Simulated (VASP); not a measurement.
Set up this calculation in VASP 6.6.1, as the native input.

* Task: single point
* Functional: PBE
* Potentials or basis: VASP PAW PBE potentials, release 64 (Co, Al)
* Cutoff: 520 eV
* k mesh: 15 × 15 × 15
* Occupations: fermi-dirac, width 0.05 eV
* Spin: no spin polarisation
* Dipole correction: no
* Further INCAR settings: ALGO = Normal; EDIFF = 1e-07; NBANDS = 13

The structure of AlCo (rocksalt type) lies in POSCAR:

```
AlCo
1.0
    0.0000000000      2.3454805526      2.3454805526
    2.3454805526      0.0000000000      2.3454805526
    2.3454805526      2.3454805526      0.0000000000
Co Al
1 1
Direct
    0.0000000000      0.0000000000      0.0000000000
    0.5000000000      0.5000000000      0.5000000000
```

The input as run:

INCAR

```
SYSTEM = AlCo
PREC = Accurate ; ENCUT = 520
EDIFF = 1E-7 ; ISMEAR = -1
SIGMA = 0.05 ; LREAL = .FALSE.
LASPH = .TRUE. ; NELM = 60
ALGO = Normal ; ISIF = 2
LWAVE = .FALSE. ; LCHARG = .FALSE.
GGA = PE ; NBANDS = 13
```

KPOINTS

```
regular mesh
0
G
  15 15 15
  0 0 0
```

Potentials or basis: VASP PAW PBE potentials, release 64 (Co, Al).

The run is started by

```console
$ cat potpaw_PBE.64/Co/POTCAR potpaw_PBE.64/Al/POTCAR > POTCAR
$ mpirun -np 1 vasp_std > vasp.out
```

Results of the run:

The pressure is 8.4 GPa and the band gap on the k mesh is zero (bands 6 and 7 overlap by 0.09 eV).

Caveat: the cell stands under pressure; the run has no spin polarisation.

Wall time 100 s on 1 thread of Intel Xeon 8259CL (shared host), peak memory 0.19 GiB.
